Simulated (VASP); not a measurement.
# Ga (P-1) in VASP: single point with PBEsol

Aim: the single point of Ga with PBEsol.

All numbers are computed with VASP 6.6.1; they aren't measurements. Logs are shortened: lines on timing, memory, paths and dates and some standing lists are left out, and cuts for length are marked.

## 1. The cell of the first run

The typed cell holds 2 atoms: a = 4.219 Å, b = 4.298 Å, c = 3.329 Å, α = 88.53°, β = 91.69°, γ = 142.10°.

## 2. Single point, PBEsol (equal xy, yz and zx shear strains of +3 %)

File INCAR:

```
PREC     = Accurate       # precision mode
ENCUT    = 520            # plane-wave cutoff, eV
EDIFF    = 1E-6           # SCF threshold, eV
ISMEAR   = -1             # smearing method
SIGMA    = 0.03           # smearing width, eV
LREAL    = False          # projectors in reciprocal space
LASPH    = True           # aspherical terms in the spheres
NELM     = 80             # most SCF steps
ALGO     = Normal         # electronic algorithm
ISIF     = 2              # what is computed and relaxed
LWAVE    = False          # write WAVECAR
LCHARG   = True           # write CHGCAR
GGA      = PS             # functional
LELF     = True           # ELF
LVHAR    = True         
NBANDS   = 20             # bands
```

File KPOINTS:

```
regular mesh
0
Gamma
  14 14 11
```

File POSCAR:

```
Ga
1.0
    1.3226025000     -4.0057550000     -0.0396525000
    1.4433975000      4.0472450000      0.0811425000
   -0.0675010500      0.0481872000      3.3281682500
Ga
2
Direct
    0.8690000000      0.1310000000      0.2500000000
    0.1310000000      0.8690000000      0.7500000000
```

Potentials or basis: VASP PAW PBE potentials, release 64 (Ga_d).

Launch:

```bash
$ cat potpaw_PBE.64/Ga_d/POTCAR > POTCAR
$ mpirun -np 1 vasp_std > vasp.out
```

OUTCAR:

```text
PREC = Accurate
   ENCUT = 520
   EDIFF = 1E-6
   ISMEAR = -1
   LREAL = False
   LASPH = True
   NELM = 80
   ISIF = 2
   GGA = PS

 ion  position               nearest neighbor table
   1  0.869  0.131  0.250-   2 2.65   2 2.73   2 2.83   2 2.89   2 2.90
   2  0.131  0.869  0.750-   1 2.65   1 2.73   1 2.83   1 2.89   1 2.90

  LATTYP: Found a triclinic cell.
 ALAT       =     7.8978235233
 B/A-ratio  =     0.3503018612
 C/A-ratio  =     0.4215340392
 COS(alpha) =     0.0050618526
 COS(beta)  =     0.0193021184
 COS(gamma) =     0.8603486886

  Lattice vectors:

 A1 = (  -6.8546025000,   3.9227750000,  -0.0433275000)
 A2 = (  -2.7660000000,  -0.0414900000,  -0.0414900000)
 A3 = (  -0.0675010500,   0.0481872000,   3.3281682500)

Analysis of symmetry for initial positions (statically):
=====================================================================
 Subroutine PRICEL returns:
 Original cell was already a primitive cell.

 Routine SETGRP: Setting up the symmetry group for a
 triclinic supercell.

 Subroutine GETGRP returns: Found  2 space group operations
 (whereof  2 operations were pure point group operations)
 out of a pool of  2 trial point group operations.

The static configuration has the point symmetry S_2 .

Analysis of symmetry for dynamics (positions and initial velocities):
=====================================================================
 Subroutine PRICEL returns:
 Original cell was already a primitive cell.

 Routine SETGRP: Setting up the symmetry group for a
 triclinic supercell.

 Subroutine GETGRP returns: Found  2 space group operations
 (whereof  2 operations were pure point group operations)
 out of a pool of  2 trial point group operations.

The dynamic configuration has the point symmetry S_2 .

 Subroutine INISYM returns: Found  2 space group operations
 (whereof  2 operations are pure point group operations),
 and found     1 'primitive' translations

----------------------------------------------------------------------------------------

[... 80 lines left out ...]
   NGX,Y,Z   is equivalent  to a cutoff of  12.61, 12.38, 13.98 a.u.
   NGXF,Y,Z  is equivalent  to a cutoff of  25.22, 24.76, 27.96 a.u.
 SYSTEM =  unknown system
   PREC   = accura    normal or accurate (medium, high low for compatibility)
   ISTART =      0    job   : 0-new  1-cont  2-samecut
   ICHARG =      2    charge: 1-file 2-atom 10-const
   ISPIN  =      1    spin polarized calculation?
   LNONCOLLINEAR =      F non collinear calculations
   LSORBIT =      F    spin-orbit coupling
   LASPH  =      T    aspherical Exc in radial PAW
   ENCUT  =  520.0 eV  38.22 Ry    6.18 a.u.   7.84  7.99  6.19*2*pi/ulx,y,z
   NELM   =     80;   NELMIN=  2; NELMDL= -5     # of ELM steps
   EDIFF  = 0.1E-05   stopping-criterion for ELM
   LREAL  =      F    real-space projection
   EDIFFG = 0.1E-04   stopping-criterion for IOM
   NSW    =      0    number of steps for IOM
   IBRION =     -1    ionic relax: 0-MD 1-quasi-New 2-CG
   NFREE  =      0    steps in history (QN), initial steepest desc. (CG)
   ISIF   =      2    stress and relaxation
   ISYM   =      2    0-nonsym 1-usesym 2-fastsym
   POTIM  = 0.5000    time-step for ionic-motion
   TEBEG  =    0.0;   TEEND  =   0.0 temperature during run
   PSTRESS=    0.0 pullay stress
   NELECT =      26.0000    total number of electrons
   NUPDOWN=      -1.0000    fix difference up-down
   EMIN   =  10.00;   EMAX   =-10.00  energy-range for DOS
   EFERMI =   0.00;   METHOD = LEGACY
   ISMEAR =    -1;   SIGMA  =   0.03  broadening in eV -4-tet -1-fermi 0-gaus
   EFERMI_NEDOS =   21; number of points for ismear=-14 and -15
   IALGO  =     38    algorithm
   IMIX   =      4    mixing-type and parameters
     AMIX     =   0.40;   BMIX     =  1.00
     AMIX_MAG =   1.60;   BMIX_MAG =  1.00
  volume/ion in A,a.u.               =      18.53       125.05
  Fermi-wavevector in a.u.,A,eV,Ry     =   1.454647  2.748885 28.789914  2.115999
  Thomas-Fermi vector in A             =   2.571774
   LORBIT       =      0    0 simple, 1 ext, 2 COOP (PROOUT), +10 PAW based schemes
   GGA     = PS    functional components
   LHFCALC =     F    Hartree Fock is set to
   AEXX    =    0.0000 exact exchange contribution
   IVDW    =     0    specifies the selected vdW correction
   LEPSILON=     F    determine dielectric tensor
   LRPA    =     F    only Hartree local field effects (RPA)
 non-spin polarized calculation
  energy-cutoff  :      520.00
  volume of cell :       37.06
 maximum number of plane-waves:      1014
   NGX = 15   NGY = 15   NGZ = 13

 number of electron      26.0000008 magnetization

 Free energy of the ion-electron system (eV)
  ---------------------------------------------------
  ext. energy  EPLUGINS =         0.00000000
  ---------------------------------------------------
  free energy    TOTEN  =        -6.66613120 eV

  energy without entropy =       -6.66374655  energy(sigma->0) =       -6.66493888

 E-fermi :   5.4912     XC(G=0): -11.1999

 val. band max:        5.4906452581   @ k =  -0.3571  -0.2857   0.3636
 cond. band min:       5.4917576468   @ k =   0.2143  -0.4286   0.1818
 fundamental gap:      0.0011123887
 Fermi energy:         5.4911775311

 k-point     1 :       0.0000    0.0000    0.0000
  band No.  band energies     occupation
      1      -9.5949      2.00000
      2      -9.5835      2.00000
      3      -9.5457      2.00000
      4      -9.5237      2.00000
      5      -9.2478      2.00000
      6      -9.2424      2.00000
[... 541 lines left out ...]
     19      17.6423      0.00000
     20      19.6587      0.00000

 [... further k-points ...]

------------------------ aborting loop because EDIFF is reached ----------------------------------------

  FORCE on cell =-STRESS in cart. coord.  units (eV):
  Direction    XX          YY          ZZ          XY          YZ          ZX
  --------------------------------------------------------------------------------------
  -------------------------------------------------------------------------------------
  Total       -0.4057059     -0.3048519     -0.4595607     -0.1874953     -0.2532834      0.0377787
  in kB      -17.5386916    -13.1787702    -19.8668421     -8.1054352    -10.9494594      1.6331749
  external PRESSURE =     -16.8614346 kB  Pullay stress =       0.0000000 kB

 VOLUME and BASIS-vectors are now :
 -----------------------------------------------------------------------------
  energy-cutoff  :      520.00
  volume of cell :       37.06
      direct lattice vectors                 reciprocal lattice vectors
     1.322602500 -4.005755000 -0.039652500     0.363340672 -0.129766155  0.009248013
     1.443397500  4.047245000  0.081142500     0.359668778  0.118698652  0.005576120
    -0.067501050  0.048187200  3.328168250    -0.004439997 -0.004439997  0.300439813

 POSITION                                       TOTAL-FORCE (eV/Angst)
 -----------------------------------------------------------------------------------
      1.32155     -2.93877      0.80821         0.008695      0.176818     -0.028962
      1.37695      3.02844      2.56144        -0.008695     -0.176818      0.028962
 -----------------------------------------------------------------------------------
    total drift:                                0.000000      0.000000     -0.000000

  FREE ENERGIE OF THE ION-ELECTRON SYSTEM (eV)
  ---------------------------------------------------
  free  energy   TOTEN  =        -6.6661312025 eV

  energy  without entropy=       -6.6637465537  energy(sigma->0) =       -6.66493888
```

OSZICAR:

```text
N       E                     dE             d eps       ncg     rms          rms(c)
DAV:   1     0.130850126097E+03    0.13085E+03   -0.13198E+04 45460   0.246E+03
DAV:   2     0.470402632623E+01   -0.12615E+03   -0.12300E+03 44564   0.384E+02
DAV:   3    -0.658429146058E+01   -0.11288E+02   -0.11228E+02 48612   0.945E+01
DAV:   4    -0.675286734147E+01   -0.16858E+00   -0.16848E+00 49524   0.127E+01
DAV:   5    -0.675570852937E+01   -0.28412E-02   -0.28410E-02 49388   0.163E+00    0.154E+00
DAV:   6    -0.668137265182E+01    0.74336E-01   -0.14451E-01 57784   0.639E+00    0.741E-01
DAV:   7    -0.666793425796E+01    0.13438E-01   -0.22360E-02 62340   0.207E+00    0.224E-01
DAV:   8    -0.666611964341E+01    0.18146E-02   -0.25304E-03 48220   0.705E-01    0.164E-02
DAV:   9    -0.666613052228E+01   -0.10879E-04   -0.10397E-04 49484   0.104E-01    0.769E-03
DAV:  10    -0.666613120251E+01   -0.68023E-06   -0.62446E-06 46564   0.290E-02
   1 F= -.66661312E+01 E0= -.66649389E+01  d E =-.238465E-02
```

Wall time 16 min (1 thread of Intel Xeon 8259CL, shared host); peak memory 0.69 GiB.

What came out:

```
Free energy            : -6.6661 eV
Pressure               : -1.7 GPa
Largest force          : 0.179 eV/Å
Band gap on the k mesh : zero (bands 13 and 14 overlap by 7.94 eV)
```

Forces in eV/Å, atoms in the order of the input:
```
Ga   0.009  0.177 -0.029
Ga  -0.009 -0.177  0.029
```

Levels at points of the mesh, in eV from the Fermi level:
```
           k point  band 10  band 11  band 12  band 13  band 14  band 15  band 16  band 17
(0.00, 0.00, 0.00)   -14.55   -11.23    -2.09    -1.60     1.66     5.45     9.63     9.83
(0.50, 0.00, 0.00)   -14.57    -5.92    -5.00    -1.58    -0.30     6.12     6.77     8.54
(0.00, 0.50, 0.00)   -14.57    -6.19    -5.06    -1.10     0.33     5.88     6.09     8.70
(0.50, 0.50, 0.00)   -14.61    -9.10    -8.60     3.98     4.54     5.90     6.10     7.53
```

Caveat: the cell differs from its parent crystal (equal xy, yz and zx shear strains of +3 %); the PAW data sets were made with another functional, which shifts forces and pressure a little.
